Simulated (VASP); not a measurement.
Write the native input for VASP 6.6.1 that does the following.

```
Task                   : single point
Functional             : PBE
Potentials or basis    : VASP PAW PBE potentials, release 64 (Ti_sv, Cd, C)
Cutoff                 : 520 eV
k mesh                 : 6 × 6 × 1
Occupations            : gaussian, width 0.1 eV
Spin                   : no spin polarisation
Dipole correction      : yes
Further INCAR settings : ALGO = Normal; EDIFF = 1e-06; NBANDS = 21; NELMDL = -8
```

The structure of TiCdC lies in POSCAR:

```
TiCdC
1.0
    2.6345311842      0.0000000000      0.0000000000
    0.0000000000      2.6345311842      0.0000000000
    0.0000000000      0.0000000000     34.7094648000
Ti Cd C
1 1 1
Direct
    0.0000000000      0.0000000000      0.3605417632
    0.0000000000      0.0000000000      0.2767910141
    0.0000000000      0.0000000000      0.2124642498
```

These files were run (other wordings do the same):

INCAR

```
PREC     = Accurate       # precision mode
ENCUT    = 520            # plane-wave cutoff, eV
EDIFF    = 1E-6           # SCF threshold, eV
ISMEAR   = 0              # smearing method
SIGMA    = 0.1            # smearing width, eV
LREAL    = False          # projectors in reciprocal space
LASPH    = True           # aspherical terms in the spheres
NELM     = 120            # most SCF steps
ALGO     = Normal         # electronic algorithm
ISIF     = 2              # what is computed and relaxed
LWAVE    = False          # write WAVECAR
LCHARG   = True           # write CHGCAR
LDIPOL   = True         
IDIPOL   = 3            
DIPOL    = 0.5 0.5 0.283
GGA      = PE             # functional
LELF     = True           # ELF
LVHAR    = True         
LVACPOTAV= True         
NBANDS   = 21             # bands
GGA_COMPAT= False        
NELMDL   = -8
```

KPOINTS

```
Automatic mesh
0
Gamma
  6 6 1
```

Potentials or basis: VASP PAW PBE potentials, release 64 (Ti_sv, Cd, C).

The run is started by

```sh
$ cat potpaw_PBE.64/Ti_sv/POTCAR potpaw_PBE.64/Cd/POTCAR potpaw_PBE.64/C/POTCAR > POTCAR
$ mpirun -np 1 vasp_std > vasp.out
```

It gave:

* Largest force: 0.077 eV/Å
* Band gap on the k mesh: zero (bands 14 and 15 overlap by 0.34 eV)

Caveat: the k points lie up to 0.40 Å⁻¹ apart.

Run time: 2.5 min on 1 thread of Intel(R) Xeon(R) Processor (Emerald Rapids) (shared host), peak memory 0.34 GiB.
